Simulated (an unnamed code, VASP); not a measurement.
**GaN: VASP beside the unnamed code**

```
CELL_PARAMETERS angstrom
1.59124 2.75610 0.00000
0.00000 0.00000 5.18536
4.77371 -2.75610 0.00000
ATOMIC_POSITIONS crystal
Ga 0.50000 0.49907 0.16667
Ga 0.00000 0.49907 0.66667
Ga 0.50000 0.99907 0.83333
Ga 0.00000 0.99907 0.33333
N 0.50000 0.87583 0.16667
N 0.00000 0.87583 0.66667
N 0.50000 0.37583 0.83333
N 0.00000 0.37583 0.33333
```

Alike in both runs: functional PBEsol; k mesh 10 × 6 × 6; occupations gaussian, width 0.1 eV; no spin polarisation.

The unnamed code relaxed the structure, and its values are those at the end. VASP's run is a single point on that final structure, the one shown.

|  | VASP | unnamed code |
| --- | --- | --- |
| version | VASP 6.6.1 | unnamed code |
| potentials or method | VASP PAW PBE potentials, release 64 (Ga_d, N), cutoff 520 eV | scalar-relativistic, plane waves, PAW |
| valence electrons in the cell | 72 | 72 |

```csv
,VASP,unnamed code,unnamed code less VASP
gap on the k mesh at the Fermi level (eV),1.90,1.88,-0.019
least direct gap on the mesh (eV),1.90,1.88,-0.019
pressure (GPa),-0.2,0.0,+0.20
rms of the force components (eV/Å),0.005,0.005,+0.0003
```

VASP's potentials were made for PBE, not for PBEsol.

Time and hardware:

- unnamed code: 77 s of wall time on 1 thread of an Arm Neoverse V2, started by `dft run input.yaml --threads 1 --pin off --max-ram 2560MiB --backend cpu --events-out ev --progress --plain --runs-dir out`.

Each time is that of a single run on a shared host, so it is rough. The unnamed code's time covers its whole relaxation, of 2 steps. The unnamed code was a development build.
